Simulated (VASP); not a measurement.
Here is a VASP 6.6.1 calculation.

INCAR

```
  PREC = Accurate
  ENCUT = 500
  EDIFF = 1E-6
  ISMEAR = 0
  SIGMA = 0.2
  LREAL = F
  LASPH = T
  NELM = 120
  ALGO = Normal
  ISIF = 2
  LWAVE = F
  LCHARG = T
  GGA = PE
  LELF = T
  LVHAR = T
  NBANDS = 59
  GGA_COMPAT = F
```

File KPOINTS:

```
Automatic mesh
0
Gamma
  3 3 3
```

File POSCAR:

```
W3Cl
1.0
    6.5312383153      0.0000000000      0.0000000000
   -3.2656191577      5.6562182993      0.0000000000
    0.0000000000      0.0000000000      4.3801239179
W Cl
6 2
Direct
    0.0000000000      0.7662866572      0.5000000000
    0.0000000000      0.2337133428      0.0000000000
    0.7662866572      0.7662866572      0.0000000000
    0.7662866572      0.0000000000      0.5000000000
    0.2337133428      0.2337133428      0.5000000000
    0.2337133428      0.0000000000      0.0000000000
    0.6666666667      0.3333333333      0.7500000000
    0.3333333333      0.6666666667      0.2500000000
```

Potentials or basis: VASP PAW PBE potentials, release 64 (W_sv, Cl).

Command:

```console
$ cat potpaw_PBE.64/W_sv/POTCAR potpaw_PBE.64/Cl/POTCAR > POTCAR
$ mpirun -np 1 vasp_std > vasp.out
```

(1) What does it give for the largest force?

(2) Predict the pressure.

(3) Predict the band gap on the k mesh.

Answers

(1) 0.090 eV/Å.

(2) 0.5 GPa.

(3) zero (bands 49 and 50 overlap by 0.16 eV).

Caveat: the k points lie up to 0.48 Å⁻¹ apart; spin-orbit coupling is left out, which moves the levels of the heavy elements.

Run time: the PBE single point behind this (8 atoms in its input) needed 76 s on one MPI rank of Intel Xeon 8481C. The host was shared with other jobs.
